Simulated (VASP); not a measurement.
Set up this calculation in VASP 6.6.1, as the native input.

| Item | Value |
| --- | --- |
| Task | single point |
| Functional | LDA |
| Potentials or basis | VASP PAW LDA potentials, release 64 (O, Zr_sv, C) |
| Cutoff | 520 eV |
| k mesh | 12 × 12 × 1 |
| Occupations | gaussian, width 0.04 eV |
| Spin | no spin polarisation |
| Dipole correction | yes |
| Further INCAR settings | ALGO = Normal; EDIFF = 1e-06; NBANDS = 28; NELMDL = -8 |

The structure of Zr2CO2 lies in POSCAR:

```
Zr2CO2
1.0
    3.2228942150      0.0000000000      0.0000000000
   -1.6114471075      2.7911082639      0.0000000000
    0.0000000000      0.0000000000     25.8000000000
O Zr C
2 2 1
Direct
    0.0000000000      0.0000000000      0.5297014606
    0.3333333333      0.6666666667      0.7084686256
    0.3333333333      0.6666666667      0.5653628024
    0.0000000000      0.0000000000      0.6728409717
    0.6666666667      0.3333333333      0.6190980839
```

The input as run:

INCAR

```
ALGO = Normal
DIPOL = 0.5 0.5 0.619
EDIFF = 1E-6
ENCUT = 520
GGA_COMPAT = F
IDIPOL = 3
ISIF = 2
ISMEAR = 0
LASPH = T
LCHARG = F
LDIPOL = T
LREAL = F
LWAVE = F
NBANDS = 28
NELM = 120
NELMDL = -8
PREC = Accurate
SIGMA = 0.04
```

KPOINTS

```
k-points
0
Gamma
  12 12 1
```

Potentials or basis: VASP PAW LDA potentials, release 64 (O, Zr_sv, C).

Command:

```console
$ cat potpaw_LDA.64/O/POTCAR potpaw_LDA.64/Zr_sv/POTCAR potpaw_LDA.64/C/POTCAR > POTCAR
$ mpirun -np 1 vasp_std > vasp.out
```

Results of the run:

```json
{
 "Largest force": "0.057 eV/Å",
 "Band gap on the k mesh": "0.83 eV (least direct gap 1.81 eV)"
}
```

Wall time 2.4 min on 1 thread of AMD EPYC 7R43 64-Core Processor (Zen 3), on a shared host, peak memory 0.29 GiB.
